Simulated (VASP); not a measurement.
# SiC (P6_3mc) in VASP: further runs

Aim: see how the results for SiC move with the level of theory and the settings. Levels: PBE, r2SCAN, HSE06. Tasks: single point.

Program: VASP 6.6.1. These are calculated values, not measurements. Logs are shortened: lines on timing, memory, paths and dates and some standing lists are left out, and cuts for length are marked.

### 1 The cell of the first run

Symmetry: P6_3mc, No. 186, hexagonal system. The conventional cell has a = 3.075 Å, b = 3.075 Å, c = 5.048 Å, α = 90.00°, β = 90.00°, γ = 120.00°. Si (site symmetry 3m) has 4 C at 1.88 to 1.90 Å within 2.5 Å. C (site symmetry 3m) has 4 Si at 1.88 to 1.90 Å within 2.5 Å.

### 2 Single point, PBE

The input, INCAR:

```
PREC     = Accurate       # precision mode
ENCUT    = 600            # plane-wave cutoff, eV
EDIFF    = 1E-6           # SCF threshold, eV
ISMEAR   = 0              # smearing method
SIGMA    = 0.01           # smearing width, eV
LREAL    = False          # projectors in reciprocal space
LASPH    = True           # aspherical terms in the spheres
NELM     = 120            # most SCF steps
ALGO     = Normal         # electronic algorithm
ISIF     = 2              # what is computed and relaxed
LWAVE    = False          # write WAVECAR
LCHARG   = True           # write CHGCAR
GGA      = PE             # functional
LELF     = True           # ELF
LVHAR    = True         
NBANDS   = 16             # bands
GGA_COMPAT= False
```

The input, KPOINTS:

```
regular mesh
0
Gamma
  6 6 4
```

The input, POSCAR:

```
SiC
1.0
    3.0753562516      0.0000000000      0.0000000000
   -1.5376781258      2.6633366395      0.0000000000
    0.0000000000      0.0000000000      5.0481081077
Si C
2 2
Direct
    0.3333333333      0.6666666667     -0.0004084095
    0.6666666667      0.3333333333      0.4995915905
    0.3333333333      0.6666666667      0.3754084095
    0.6666666667      0.3333333333      0.8754084095
```

Potentials or basis: VASP PAW PBE potentials, release 64 (Si, C).

The run is started by

```bash
> cat potpaw_PBE.64/Si/POTCAR potpaw_PBE.64/C/POTCAR > POTCAR
> mpirun -np 1 vasp_std > vasp.out
```

OUTCAR:

```text
PREC = Accurate
   ENCUT = 600
   EDIFF = 1E-6
   ISMEAR = 0
   LREAL = False
   LASPH = True
   NELM = 120
   ISIF = 2
   GGA = PE

 ion  position               nearest neighbor table
   1  0.333  0.667  1.000-   4 1.88   4 1.88   4 1.88   3 1.90   2 3.09   2 3.09   2 3.09   2 3.09
                             2 3.09   2 3.09
   2  0.667  0.333  0.500-   3 1.88   3 1.88   3 1.88   4 1.90   1 3.09   1 3.09   1 3.09   1 3.09
                             1 3.09   1 3.09
   3  0.333  0.667  0.375-   2 1.88   2 1.88   2 1.88   1 1.90
   4  0.667  0.333  0.875-   1 1.88   1 1.88   1 1.88   2 1.90

  LATTYP: Found a hexagonal cell.
 ALAT       =     3.0753562516
 C/A-ratio  =     1.6414710020

  Lattice vectors:

 A1 = (   3.0753562516,   0.0000000000,   0.0000000000)
 A2 = (  -1.5376781258,   2.6633366395,   0.0000000000)
 A3 = (   0.0000000000,   0.0000000000,   5.0481081077)

Analysis of symmetry for initial positions (statically):
=====================================================================
 Subroutine PRICEL returns:
 Original cell was already a primitive cell.

 Routine SETGRP: Setting up the symmetry group for a
 hexagonal supercell.

 Subroutine GETGRP returns: Found 12 space group operations
 (whereof  6 operations were pure point group operations)
 out of a pool of 24 trial point group operations.

The static configuration has the point symmetry C_3v.
 The point group associated with its full space group is C_6v.

Analysis of symmetry for dynamics (positions and initial velocities):
=====================================================================
 Subroutine PRICEL returns:
 Original cell was already a primitive cell.

 Routine SETGRP: Setting up the symmetry group for a
 hexagonal supercell.

 Subroutine GETGRP returns: Found 12 space group operations
 (whereof  6 operations were pure point group operations)
 out of a pool of 24 trial point group operations.

The dynamic configuration has the point symmetry C_3v.
 The point group associated with its full space group is C_6v.

 Subroutine INISYM returns: Found 12 space group operations
 (whereof  6 operations are pure point group operations),
 and found     1 'primitive' translations

----------------------------------------------------------------------------------------

                                     Primitive cell

  volume of cell :      41.3476

  direct lattice vectors                    reciprocal lattice vectors
     3.075356252  0.000000000  0.000000000     0.325165580  0.187734435  0.000000000
    -1.537678126  2.663336640  0.000000000     0.000000000  0.375468871  0.000000000
     0.000000000  0.000000000  5.048108108     0.000000000  0.000000000  0.198094014

  length of vectors
     3.075356252  3.075356252  5.048108108     0.375468871  0.375468871  0.198094014

  position of ions in fractional coordinates (direct lattice)
     0.333333333  0.666666667  0.999591591
     0.666666667  0.333333333  0.499591591
     0.333333333  0.666666667  0.375408409
     0.666666667  0.333333333  0.875408409

  ion indices of the primitive-cell ions
   primitive index   ion index
                 1           1
                 2           2
                 3           3
                 4           4

----------------------------------------------------------------------------------------

 KPOINTS: regular mesh

Automatic generation of k-mesh.
 Grid dimensions read from file:
 generate k-points for:    6    6    4

 Generating k-lattice:

  Cartesian coordinates                     Fractional coordinates (reciprocal lattice)
     0.054194263  0.031289073  0.000000000     0.166666667 -0.000000000  0.000000000
     0.000000000  0.062578145  0.000000000     0.000000000  0.166666667  0.000000000
     0.000000000  0.000000000  0.049523504     0.000000000  0.000000000  0.250000000

  Length of vectors
     0.062578145  0.062578145  0.049523504

  Shift w.r.t. Gamma in fractional coordinates (k-lattice)
     0.000000000  0.000000000  0.000000000

 Subroutine IBZKPT returns following result:
 ===========================================

 Found     21 irreducible k-points:

 Following reciprocal coordinates:
            Coordinates               Weight
  0.000000  0.000000  0.000000      1.000000
  0.166667  0.000000  0.000000      6.000000
  0.333333  0.000000  0.000000      6.000000
  0.500000  0.000000  0.000000      3.000000
  0.166667  0.166667  0.000000      6.000000
  0.333333  0.166667  0.000000     12.000000
[... 13 lines left out ...]
  0.333333  0.166667  0.500000     12.000000
  0.333333  0.333333  0.500000      2.000000
   k-points           NKPTS =     21   k-points in BZ     NKDIM =     21   number of bands    NBANDS=     16
   number of dos      NEDOS =    301   number of ions     NIONS =      4
   total plane-waves  NPLWV =  31360
   dimension x,y,z NGX =    28 NGY =   28 NGZ =   40
   dimension x,y,z NGXF=    56 NGYF=   56 NGZF=   80
   ions per type =               2   2
   NGX,Y,Z   is equivalent  to a cutoff of  15.14, 15.14, 13.17 a.u.
   NGXF,Y,Z  is equivalent  to a cutoff of  30.27, 30.27, 26.35 a.u.
 SYSTEM =  unknown system
   PREC   = accura    normal or accurate (medium, high low for compatibility)
   ISTART =      0    job   : 0-new  1-cont  2-samecut
   ICHARG =      2    charge: 1-file 2-atom 10-const
   ISPIN  =      1    spin polarized calculation?
   LNONCOLLINEAR =      F non collinear calculations
   LSORBIT =      F    spin-orbit coupling
   LASPH  =      T    aspherical Exc in radial PAW
   ENCUT  =  600.0 eV  44.10 Ry    6.64 a.u.   6.14  6.14 10.08*2*pi/ulx,y,z
   NELM   =    120;   NELMIN=  2; NELMDL= -5     # of ELM steps
   EDIFF  = 0.1E-05   stopping-criterion for ELM
   LREAL  =      F    real-space projection
   EDIFFG = 0.1E-04   stopping-criterion for IOM
   NSW    =      0    number of steps for IOM
   IBRION =     -1    ionic relax: 0-MD 1-quasi-New 2-CG
   NFREE  =      0    steps in history (QN), initial steepest desc. (CG)
   ISIF   =      2    stress and relaxation
   ISYM   =      2    0-nonsym 1-usesym 2-fastsym
   POTIM  = 0.5000    time-step for ionic-motion
   TEBEG  =    0.0;   TEEND  =   0.0 temperature during run
   PSTRESS=    0.0 pullay stress
   NELECT =      16.0000    total number of electrons
   NUPDOWN=      -1.0000    fix difference up-down
   EMIN   =  10.00;   EMAX   =-10.00  energy-range for DOS
   EFERMI =   0.00;   METHOD = LEGACY
   ISMEAR =     0;   SIGMA  =   0.01  broadening in eV -4-tet -1-fermi 0-gaus
   EFERMI_NEDOS =   21; number of points for ismear=-14 and -15
   IALGO  =     38    algorithm
   IMIX   =      4    mixing-type and parameters
     AMIX     =   0.40;   BMIX     =  1.00
     AMIX_MAG =   1.60;   BMIX_MAG =  1.00
  volume/ion in A,a.u.               =      10.34        69.76
  Fermi-wavevector in a.u.,A,eV,Ry     =   1.192975  2.254396 19.363676  1.423190
  Thomas-Fermi vector in A             =   2.329001
   LORBIT       =      0    0 simple, 1 ext, 2 COOP (PROOUT), +10 PAW based schemes
   GGA     = PE    functional components
   LHFCALC =     F    Hartree Fock is set to
   AEXX    =    0.0000 exact exchange contribution
   IVDW    =     0    specifies the selected vdW correction
   LEPSILON=     F    determine dielectric tensor
   LRPA    =     F    only Hartree local field effects (RPA)
 non-spin polarized calculation
 Gauss-broadening in eV      SIGMA  =   0.01
  energy-cutoff  :      600.00
  volume of cell :       41.35
 maximum number of plane-waves:      1404
 NGX is ok and might be reduce to    28
   NGX = 13   NGY = 13   NGZ = 21

 number of electron      16.0000001 magnetization

 Free energy of the ion-electron system (eV)
  ---------------------------------------------------
  ext. energy  EPLUGINS =         0.00000000
  ---------------------------------------------------
  free energy    TOTEN  =       -30.09552269 eV

  energy without entropy =      -30.09552269  energy(sigma->0) =      -30.09552269

 E-fermi :   8.3776     XC(G=0): -11.3509

 val. band max:        8.2675451364   @ k =   0.0000   0.0000   0.0000
 cond. band min:      10.5387223028   @ k =   0.3333   0.3333   0.0000
 fundamental gap:      2.2711771665
 Fermi energy:         8.3776094103

 k-point     1 :       0.0000    0.0000    0.0000
  band No.  band energies     occupation
      1      -7.3067      2.00000
      2      -3.7396      2.00000
      3      -0.4348      2.00000
      4       6.9510      2.00000
      5       6.9510      2.00000
      6       8.1547      2.00000
[... 8 lines left out ...]
     15      17.2241      0.00000
     16      19.6060      0.00000

 k-point     2 :       0.1667    0.0000    0.0000
  band No.  band energies     occupation
      1      -6.8274      2.00000
      2      -3.3368      2.00000
      3       0.0008      2.00000
      4       4.7778      2.00000
      5       6.2627      2.00000
      6       6.6907      2.00000
[... 8 lines left out ...]
     15      17.8286      0.00000
     16      18.1808      0.00000

 k-point     3 :       0.3333    0.0000    0.0000
  band No.  band energies     occupation
      1      -5.4576      2.00000
      2      -2.3802      2.00000
      3       0.8259      2.00000
      4       2.0469      2.00000
      5       3.8965      2.00000
      6       5.3165      2.00000
[... 8 lines left out ...]
     15      19.1895      0.00000
     16      20.3291      0.00000

 k-point     4 :       0.5000    0.0000    0.0000
  band No.  band energies     occupation
      1      -3.9825      2.00000
      2      -2.5184      2.00000
      3       0.4990      2.00000
      4       1.9740      2.00000
      5       2.8343      2.00000
      6       4.9464      2.00000
[... 8 lines left out ...]
     15      18.5933      0.00000
     16      20.7840      0.00000

 k-point     5 :       0.1667    0.1667    0.0000
  band No.  band energies     occupation
      1      -5.8977      2.00000
      2      -2.6288      2.00000
      3       0.7537      2.00000
      4       2.9855      2.00000
      5       4.1224      2.00000
      6       5.4541      2.00000
[... 8 lines left out ...]
     15      18.6110      0.00000
     16      19.0574      0.00000

 k-point     6 :       0.3333    0.1667    0.0000
  band No.  band energies     occupation
      1      -4.2452      2.00000
      2      -2.1447      2.00000
      3       0.8032      2.00000
      4       2.4025      2.00000
      5       2.8835      2.00000
      6       3.6014      2.00000
[... 8 lines left out ...]
     15      19.0984      0.00000
     16      19.9832      0.00000
[... 210 lines left out ...]
 k-point    18 :       0.5000    0.0000    0.5000
  band No.  band energies     occupation
      1      -3.1161      2.00000
      2      -3.1161      2.00000
      3       0.0022      2.00000
      4       0.0022      2.00000
      5       5.8224      2.00000
      6       5.8224      2.00000
[... 8 lines left out ...]
     15      20.0299      0.00000
     16      20.0299      0.00000

 k-point    19 :       0.1667    0.1667    0.5000
  band No.  band energies     occupation
      1      -4.7563      2.00000
      2      -4.7563      2.00000
      3       2.9022      2.00000
      4       2.9022      2.00000
      5       5.2547      2.00000
      6       5.2547      2.00000
[... 8 lines left out ...]
     15      18.5390      0.00000
     16      18.5390      0.00000

 k-point    20 :       0.3333    0.1667    0.5000
  band No.  band energies     occupation
      1      -3.2800      2.00000
      2      -3.2800      2.00000
      3       0.7703      2.00000
      4       0.7703      2.00000
      5       4.1694      2.00000
      6       4.1694      2.00000
[... 8 lines left out ...]
     15      19.9730      0.00000
     16      19.9730      0.00000

 k-point    21 :       0.3333    0.3333    0.5000
  band No.  band energies     occupation
      1      -2.5111      2.00000
      2      -2.5111      2.00000
      3       0.5171      2.00000
      4       0.5171      2.00000
      5       2.6259      2.00000
      6       2.6259      2.00000
[... 8 lines left out ...]
     15      19.9182      0.00000
     16      19.9182      0.00000

------------------------ aborting loop because EDIFF is reached ----------------------------------------

  FORCE on cell =-STRESS in cart. coord.  units (eV):
  Direction    XX          YY          ZZ          XY          YZ          ZX
  --------------------------------------------------------------------------------------
  -------------------------------------------------------------------------------------
  Total        0.8851566      0.8851566      0.7973655      0.0000000      0.0000000      0.0000000
  in kB       34.2989283     34.2989283     30.8971132      0.0000000      0.0000000      0.0000000
  external PRESSURE =      33.1649900 kB  Pullay stress =       0.0000000 kB

 VOLUME and BASIS-vectors are now :
 -----------------------------------------------------------------------------
  energy-cutoff  :      600.00
  volume of cell :       41.35
      direct lattice vectors                 reciprocal lattice vectors
     3.075356252  0.000000000  0.000000000     0.325165580  0.187734435  0.000000000
    -1.537678126  2.663336640  0.000000000     0.000000000  0.375468871  0.000000000
     0.000000000  0.000000000  5.048108108     0.000000000  0.000000000  0.198094014

 POSITION                                       TOTAL-FORCE (eV/Angst)
 -----------------------------------------------------------------------------------
     -0.00000      1.77556      5.04605         0.000000      0.000000     -0.004330
      1.53768      0.88778      2.52199        -0.000000     -0.000000     -0.004330
     -0.00000      1.77556      1.89510         0.000000     -0.000000      0.004330
      1.53768      0.88778      4.41916        -0.000000      0.000000      0.004330
 -----------------------------------------------------------------------------------
    total drift:                               -0.000000      0.000000     -0.000205

  FREE ENERGIE OF THE ION-ELECTRON SYSTEM (eV)
  ---------------------------------------------------
  free  energy   TOTEN  =       -30.0955226881 eV

  energy  without entropy=      -30.0955226881  energy(sigma->0) =      -30.09552269
```

It took 13 s on 1 thread of Intel Xeon Platinum 8559C (Emerald Rapids), shared host; peak memory 0.17 GiB.

Results:

```
Free energy            : -30.0955 eV
Pressure               : 3.3 GPa
Largest force          : 0.004 eV/Å
Band gap on the k mesh : 2.27 eV, indirect (least direct gap 3.97 eV)
```

Forces on the atoms (eV/Å):
```
Si   0.000  0.000 -0.004
Si   0.000  0.000 -0.004
C    0.000  0.000  0.004
C    0.000  0.000  0.004
```

Levels at points of the mesh, in eV from the valence-band top:
```
           k point  band 6  band 7  band 8  band 9  band 10  band 11
(0.00, 0.00, 0.00)   -0.11    0.00    0.00    4.81     6.21     6.67
(0.50, 0.00, 0.00)   -3.32   -3.29   -1.20    2.78     4.22     6.88
(0.00, 0.00, 0.50)   -0.71   -0.71   -0.71    5.90     5.90     7.35
(0.50, 0.00, 0.50)   -2.45   -2.33   -2.33    3.28     3.28     5.26
```

A k mesh can miss the band edges. As with any semilocal functional, this PBE gap is likely too small.

(Part 1 of 2 ends here.)
